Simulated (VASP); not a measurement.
# SiGe3 (P-4m2) in VASP: a series of runs

Aim: see how the results for SiGe3 move with the level of theory and the settings. Levels: PBE, r2SCAN. Tasks: single point.

Everything below comes from runs of VASP 6.6.1. Logs are shortened: lines on timing, memory, paths and dates and some standing lists are left out, and cuts for length are marked.

**1. The cell of the first run**

Symmetry: P-4m2, No. 115, tetragonal system. The conventional cell has a = 3.970 Å, b = 3.970 Å, c = 5.594 Å, α = 90.00°, β = 90.00°, γ = 90.00°. Within 3.2 Å of Si (site symmetry -4m2) lie 4 Ge at 2.41 Å. Within 3.2 Å of Ge (site symmetry 2mm) lie 2 Si at 2.41 Å and 2 Ge at 2.45 Å. Ge (site symmetry -4m2) has 4 Ge at 2.45 Å within 3.2 Å.

**2. Single point, PBE**

INCAR

```
SYSTEM = SiGe3
ALGO = Normal
EDIFF = 1E-7
ENCUT = 520
GGA = PE
ISIF = 2
ISMEAR = 0
LASPH = .TRUE.
LCHARG = .FALSE.
LREAL = .FALSE.
LWAVE = .FALSE.
NBANDS = 31
NELM = 60
PREC = Accurate
SIGMA = 0.01
```

KPOINTS

```
k-points
0
G
  6 6 4
  0 0 0
```

POSCAR

```
SiGe3
1.0
    3.9699077041      0.0000000000      0.0000000000
    0.0000000000      3.9699077041      0.0000000000
    0.0000000000      0.0000000000      5.5939547075
Si Ge
1 3
Direct
    0.0000000000      0.0000000000      0.0000000000
    0.0000000000      0.5000000000      0.2442925744
    0.5000000000      0.5000000000      0.5000000000
    0.5000000000      0.0000000000      0.7557074256
```

Potentials or basis: VASP PAW PBE potentials, release 64 (Si, Ge_d).

On the command line:

```console
> cat potpaw_PBE.64/Si/POTCAR potpaw_PBE.64/Ge_d/POTCAR > POTCAR
> mpirun -np 1 vasp_std > vasp.out
```

OUTCAR:

```text
SYSTEM = SiGe3
   EDIFF = 1E-7
   ENCUT = 520
   GGA = PE
   ISIF = 2
   ISMEAR = 0
   LASPH = .TRUE.
   LREAL = .FALSE.
   NELM = 60
   PREC = Accurate

 ion  position               nearest neighbor table
   1  0.000  0.000  0.000-   2 2.41   4 2.41   2 2.41   4 2.41
   2  0.000  0.500  0.244-   1 2.41   1 2.41   3 2.45   3 2.45
   3  0.500  0.500  0.500-   2 2.45   4 2.45   4 2.45   2 2.45
   4  0.500  0.000  0.756-   1 2.41   1 2.41   3 2.45   3 2.45

  LATTYP: Found a simple tetragonal cell.
 ALAT       =     3.9699077041
 C/A-ratio  =     1.4090893604

  Lattice vectors:

 A1 = (   3.9699077041,   0.0000000000,   0.0000000000)
 A2 = (   0.0000000000,   3.9699077041,   0.0000000000)
 A3 = (   0.0000000000,   0.0000000000,   5.5939547075)

Analysis of symmetry for initial positions (statically):
=====================================================================
 Subroutine PRICEL returns:
 Original cell was already a primitive cell.

 Routine SETGRP: Setting up the symmetry group for a
 simple tetragonal supercell.

 Subroutine GETGRP returns: Found  8 space group operations
 (whereof  8 operations were pure point group operations)
 out of a pool of 16 trial point group operations.

The static configuration has the point symmetry D_2d.

Analysis of symmetry for dynamics (positions and initial velocities):
=====================================================================
 Subroutine PRICEL returns:
 Original cell was already a primitive cell.

 Routine SETGRP: Setting up the symmetry group for a
 simple tetragonal supercell.

 Subroutine GETGRP returns: Found  8 space group operations
 (whereof  8 operations were pure point group operations)
 out of a pool of 16 trial point group operations.

The dynamic configuration has the point symmetry D_2d.

 Subroutine INISYM returns: Found  8 space group operations
 (whereof  8 operations are pure point group operations),
 and found     1 'primitive' translations

----------------------------------------------------------------------------------------

                                     Primitive cell

  volume of cell :      88.1617

  direct lattice vectors                    reciprocal lattice vectors
     3.969907704  0.000000000  0.000000000     0.251895025  0.000000000  0.000000000
     0.000000000  3.969907704  0.000000000     0.000000000  0.251895025  0.000000000
     0.000000000  0.000000000  5.593954708     0.000000000  0.000000000  0.178764408

  length of vectors
     3.969907704  3.969907704  5.593954708     0.251895025  0.251895025  0.178764408

  position of ions in fractional coordinates (direct lattice)
     0.000000000  0.000000000  0.000000000
     0.000000000  0.500000000  0.244292574
     0.500000000  0.500000000  0.500000000
     0.500000000  0.000000000  0.755707426

  ion indices of the primitive-cell ions
   primitive index   ion index
                 1           1
                 2           2
                 3           3
                 4           4

----------------------------------------------------------------------------------------

 KPOINTS: k-points

Automatic generation of k-mesh.
 Grid dimensions read from file:
 generate k-points for:    6    6    4

 Generating k-lattice:

  Cartesian coordinates                     Fractional coordinates (reciprocal lattice)
     0.041982504  0.000000000  0.000000000     0.166666667  0.000000000  0.000000000
     0.000000000  0.041982504  0.000000000     0.000000000  0.166666667  0.000000000
     0.000000000  0.000000000  0.044691102     0.000000000  0.000000000  0.250000000

  Length of vectors
     0.041982504  0.041982504  0.044691102

  Shift w.r.t. Gamma in fractional coordinates (k-lattice)
     0.000000000  0.000000000  0.000000000

 Subroutine IBZKPT returns following result:
 ===========================================

 Found     30 irreducible k-points:

 Following reciprocal coordinates:
            Coordinates               Weight
  0.000000  0.000000  0.000000      1.000000
  0.166667  0.000000  0.000000      4.000000
  0.333333  0.000000  0.000000      4.000000
  0.500000  0.000000  0.000000      2.000000
  0.166667  0.166667  0.000000      4.000000
  0.333333  0.166667  0.000000      8.000000
[... 16 lines left out ...]
  0.333333  0.000000  0.500000      4.000000
  0.500000  0.000000  0.500000      2.000000
 [... further k-points ...]
   k-points           NKPTS =     30   k-points in BZ     NKDIM =     30   number of bands    NBANDS=     31
   number of dos      NEDOS =    301   number of ions     NIONS =      4
   total plane-waves  NPLWV =  37800
   dimension x,y,z NGX =    30 NGY =   30 NGZ =   42
   dimension x,y,z NGXF=    60 NGYF=   60 NGZF=   84
   ions per type =               1   3
   NGX,Y,Z   is equivalent  to a cutoff of  12.56, 12.56, 12.48 a.u.
   NGXF,Y,Z  is equivalent  to a cutoff of  25.13, 25.13, 24.96 a.u.
 SYSTEM =  SiGe3
   PREC   = accura    normal or accurate (medium, high low for compatibility)
   ISTART =      0    job   : 0-new  1-cont  2-samecut
   ICHARG =      2    charge: 1-file 2-atom 10-const
   ISPIN  =      1    spin polarized calculation?
   LNONCOLLINEAR =      F non collinear calculations
   LSORBIT =      F    spin-orbit coupling
   LASPH  =      T    aspherical Exc in radial PAW
   ENCUT  =  520.0 eV  38.22 Ry    6.18 a.u.   7.38  7.38 10.40*2*pi/ulx,y,z
   NELM   =     60;   NELMIN=  2; NELMDL= -5     # of ELM steps
   EDIFF  = 0.1E-06   stopping-criterion for ELM
   LREAL  =      F    real-space projection
   EDIFFG = 0.1E-05   stopping-criterion for IOM
   NSW    =      0    number of steps for IOM
   IBRION =     -1    ionic relax: 0-MD 1-quasi-New 2-CG
   NFREE  =      0    steps in history (QN), initial steepest desc. (CG)
   ISIF   =      2    stress and relaxation
   ISYM   =      2    0-nonsym 1-usesym 2-fastsym
   POTIM  = 0.5000    time-step for ionic-motion
   TEBEG  =    0.0;   TEEND  =   0.0 temperature during run
   PSTRESS=    0.0 pullay stress
   NELECT =      46.0000    total number of electrons
   NUPDOWN=      -1.0000    fix difference up-down
   EMIN   =  10.00;   EMAX   =-10.00  energy-range for DOS
   EFERMI =   0.00;   METHOD = LEGACY
   ISMEAR =     0;   SIGMA  =   0.01  broadening in eV -4-tet -1-fermi 0-gaus
   EFERMI_NEDOS =   21; number of points for ismear=-14 and -15
   IALGO  =     38    algorithm
   IMIX   =      4    mixing-type and parameters
     AMIX     =   0.40;   BMIX     =  1.00
     AMIX_MAG =   1.60;   BMIX_MAG =  1.00
  volume/ion in A,a.u.               =      22.04       148.74
  Fermi-wavevector in a.u.,A,eV,Ry     =   1.317956  2.490575 23.633422  1.737008
  Thomas-Fermi vector in A             =   2.447960
   LORBIT       =      0    0 simple, 1 ext, 2 COOP (PROOUT), +10 PAW based schemes
   GGA     = PE    functional components
   LHFCALC =     F    Hartree Fock is set to
   AEXX    =    0.0000 exact exchange contribution
   IVDW    =     0    specifies the selected vdW correction
   LEPSILON=     F    determine dielectric tensor
   LRPA    =     F    only Hartree local field effects (RPA)
 non-spin polarized calculation
 Gauss-broadening in eV      SIGMA  =   0.01
  energy-cutoff  :      520.00
  volume of cell :       88.16
 maximum number of plane-waves:      2405
 NGX is ok and might be reduce to    30
   NGX = 15   NGY = 15   NGZ = 21

 number of electron      46.0000007 magnetization

 Free energy of the ion-electron system (eV)
  ---------------------------------------------------
  ext. energy  EPLUGINS =         0.00000000
  ---------------------------------------------------
  free energy    TOTEN  =       -18.86337692 eV

  energy without entropy =      -18.86337692  energy(sigma->0) =      -18.86337692

 E-fermi :   5.2405     XC(G=0):  -9.7978

 val. band max:        5.1554586439   @ k =   0.0000   0.0000   0.0000
 cond. band min:       5.4455728577   @ k =   0.5000   0.0000   0.5000
 fundamental gap:      0.2901142138
 Fermi energy:         5.2404981517

 k-point     1 :       0.0000    0.0000    0.0000
  band No.  band energies     occupation
      1     -19.5339      2.00000
      2     -19.5339      2.00000
      3     -19.4858      2.00000
      4     -19.4706      2.00000
      5     -19.4381      2.00000
      6     -19.3562      2.00000
[... 23 lines left out ...]
     30      11.9346      0.00000
     31      13.8824      0.00000

 k-point     2 :       0.1667    0.0000    0.0000
  band No.  band energies     occupation
      1     -19.5383      2.00000
      2     -19.5352      2.00000
      3     -19.4855      2.00000
      4     -19.4574      2.00000
      5     -19.4377      2.00000
      6     -19.3552      2.00000
[... 23 lines left out ...]
     30      12.6656      0.00000
     31      12.9521      0.00000

 k-point     3 :       0.3333    0.0000    0.0000
  band No.  band energies     occupation
      1     -19.5377      2.00000
      2     -19.5342      2.00000
      3     -19.4928      2.00000
      4     -19.4420      2.00000
      5     -19.4370      2.00000
      6     -19.3565      2.00000
[... 23 lines left out ...]
     30      11.3928      0.00000
     31      11.7499      0.00000

 k-point     4 :       0.5000    0.0000    0.0000
  band No.  band energies     occupation
      1     -19.5388      2.00000
      2     -19.5218      2.00000
      3     -19.5055      2.00000
      4     -19.4395      2.00000
      5     -19.4367      2.00000
      6     -19.3569      2.00000
[... 23 lines left out ...]
     30      10.5135      0.00000
     31      10.8651      0.00000

 k-point     5 :       0.1667    0.1667    0.0000
  band No.  band energies     occupation
      1     -19.5425      2.00000
      2     -19.5359      2.00000
      3     -19.4838      2.00000
      4     -19.4449      2.00000
      5     -19.4374      2.00000
      6     -19.3564      2.00000
[... 23 lines left out ...]
     30      11.6866      0.00000
     31      11.6998      0.00000
[... 542 lines left out ...]
     30      11.1407      0.00000
     31      11.1407      0.00000

 k-point    22 :       0.1667    0.0000    0.5000
  band No.  band energies     occupation
      1     -19.5382      2.00000
      2     -19.5351      2.00000
      3     -19.4861      2.00000
      4     -19.4576      2.00000
      5     -19.4376      2.00000
      6     -19.3542      2.00000
[... 23 lines left out ...]
     30      10.2626      0.00000
     31      10.4416      0.00000

 k-point    23 :       0.3333    0.0000    0.5000
  band No.  band energies     occupation
      1     -19.5368      2.00000
      2     -19.5338      2.00000
      3     -19.4932      2.00000
      4     -19.4424      2.00000
      5     -19.4385      2.00000
      6     -19.3565      2.00000
[... 23 lines left out ...]
     30      11.8024      0.00000
     31      12.3417      0.00000

 k-point    24 :       0.5000    0.0000    0.5000
  band No.  band energies     occupation
      1     -19.5377      2.00000
      2     -19.5212      2.00000
      3     -19.5060      2.00000
      4     -19.4397      2.00000
      5     -19.4389      2.00000
      6     -19.3578      2.00000
[... 23 lines left out ...]
     30      12.3133      0.00000
     31      12.5334      0.00000

 [... further k-points ...]
[... 5 lines left out ...]
  --------------------------------------------------------------------------------------
  -------------------------------------------------------------------------------------
  Total        1.4196230      1.4196230      1.3844872      0.0000000      0.0000000      0.0000000
  in kB       25.7990570     25.7990570     25.1605289      0.0000000      0.0000000      0.0000000
  external PRESSURE =      25.5862143 kB  Pullay stress =       0.0000000 kB

 VOLUME and BASIS-vectors are now :
 -----------------------------------------------------------------------------
  energy-cutoff  :      520.00
  volume of cell :       88.16
      direct lattice vectors                 reciprocal lattice vectors
     3.969907704  0.000000000  0.000000000     0.251895025  0.000000000  0.000000000
     0.000000000  3.969907704  0.000000000     0.000000000  0.251895025  0.000000000
     0.000000000  0.000000000  5.593954708     0.000000000  0.000000000  0.178764408

 POSITION                                       TOTAL-FORCE (eV/Angst)
 -----------------------------------------------------------------------------------
      0.00000      0.00000      0.00000        -0.000000      0.000000      0.000000
      0.00000      1.98495      1.36656        -0.000000      0.000000     -0.072109
      1.98495      1.98495      2.79698        -0.000000     -0.000000      0.000000
      1.98495      0.00000      4.22739         0.000000      0.000000      0.072109
 -----------------------------------------------------------------------------------
    total drift:                                0.000000      0.000000     -0.000000

  FREE ENERGIE OF THE ION-ELECTRON SYSTEM (eV)
  ---------------------------------------------------
  free  energy   TOTEN  =       -18.8633769190 eV

  energy  without entropy=      -18.8633769190  energy(sigma->0) =      -18.86337692
```

Wall time 99 s (1 thread of AMD EPYC 7R43 (Zen 3), shared host); peak memory 0.18 GiB.

What came out:

```yaml
Free_energy: -18.8634 eV
Pressure: 2.6 GPa
Largest_force: 0.072 eV/Å
Band_gap_on_the_k_mesh: 0.29 eV, indirect (least direct gap 0.67 eV)
```

Forces in eV/Å, atoms in the order of the input:
```
Si   0.000  0.000  0.000
Ge   0.000  0.000 -0.072
Ge   0.000  0.000  0.000
Ge   0.000  0.000  0.072
```

A k mesh can miss the band edges.

[end of part 1 of 2]
